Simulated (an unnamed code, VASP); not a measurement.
**ZrSn2S3 in VASP and in the unnamed code**

```
Zr Sn S
1.0
     3.49873    2.01999    3.38297
    -3.49873    2.01999    3.38297
     0.00000   -4.03998    3.38297
Zr Sn S
1 2 3
Cartesian
  0.0000 0.0000 0.0000
  0.0000 0.0000 6.6894
  0.0000 0.0000 3.4595
  -1.7494 1.0100 1.6915
  1.7494 1.0100 1.6915
  0.0000 -2.0200 1.6915
```

Change from the starting cell: species swapped into the Sc2AlCo3 type (R-3m, No. 166).

Alike in both runs: functional PBE; k mesh 6 × 6 × 6; occupations gaussian, width 0.1 eV; no spin polarisation.

The unnamed code relaxed the structure, and its values are those at the end. VASP's run is a single point on that final structure, the one shown.

|  | VASP | unnamed code |
| --- | --- | --- |
| version | VASP 6.6.1 | unnamed code |
| potentials or method | VASP PAW PBE potentials, release 64 (Zr_sv, Sn_d, S) | scalar-relativistic, plane waves, PAW |
| plane-wave cutoff (eV) | 520 | 420 |
| valence electrons in the cell | 58 | 58 |

```csv
,VASP,unnamed code,unnamed code less VASP
gap on the k mesh at the Fermi level (eV),none,none,-
pressure (GPa),0.0,0.1,+0.04
```

A gap of «none» marks a metal or a gap that the smearing closes. With one functional, cell and mesh, what is left measures potentials, basis and numerics.

Cost of the runs:

|  | VASP | unnamed code |
| --- | --- | --- |
| wall time | not given | 88 s |
| run on | 1 core | 1 thread |
| processor | Intel Xeon 6975P-C (Granite Rapids) | Intel Xeon Platinum 8375C (Ice Lake) |
| launch command | `mpirun -np 1 vasp_std > vasp.out` | `dft run input.yaml --threads 1 --pin off --max-ram 2560MiB --backend cpu --events-out ev --progress --plain --runs-dir out` |

Each time is that of a single run on a host shared with other jobs, which can slow it. The unnamed code's time covers its whole relaxation, of 11 steps. The unnamed code was a development build. These times show the scale of the cost.
